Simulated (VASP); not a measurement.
A run of VASP 6.6.1 is set up as follows.

Contents of INCAR:

```
SYSTEM = Be3Ga2
ALGO = Normal
EDIFF = 1E-6
ENCUT = 600
GGA = PE
GGA_COMPAT = .False.
ISIF = 2
ISMEAR = 0
LASPH = .True.
LCHARG = .False.
LREAL = .False.
LWAVE = .False.
NBANDS = 43
NELM = 120
PREC = Accurate
SIGMA = 0.2
```

File KPOINTS:

```
k-points
0
Gamma
  6 6 4
  0 0 0
```

POSCAR

```
Be3Ga2
1.0
    0.0000000000      4.2773059708      0.0000000000
    0.0000000000      0.0000000000      4.2773059708
    8.5546119416      0.0000000000      0.0000000000
Be Ga
6 4
Direct
    0.0000000000      0.0000000000      0.2500000000
    0.0000000000      0.0000000000      0.7500000000
    0.5000000000      0.0000000000      0.5000000000
    0.5000000000      0.0000000000      1.0000000000
    1.0000000000      0.5000000000      0.5000000000
    0.0000000000      0.5000000000      1.0000000000
    1.0000000000      0.0000000000      0.5000000000
    0.0000000000      0.0000000000      1.0000000000
    0.5000000000      0.5000000000      0.2500000000
    0.5000000000      0.5000000000      0.7500000000
```

Potentials or basis: VASP PAW PBE potentials, release 64 (Be, Ga_d).

Command:

```console
$ cat potpaw_PBE.64/Be/POTCAR potpaw_PBE.64/Ga_d/POTCAR > POTCAR
$ mpirun -np 1 vasp_std > vasp.out
```

(1) Estimate the band gap on the k mesh.

(2) What does it give for the pressure?

Answers

(1) zero (bands 32 and 33 overlap by 2.96 eV).

(2) 0.0 GPa.

Timing: the PBE single point behind this (10 atoms in its input) took 6.3 min of wall time on one MPI rank of Intel Xeon 8481C. The host was shared with other jobs.
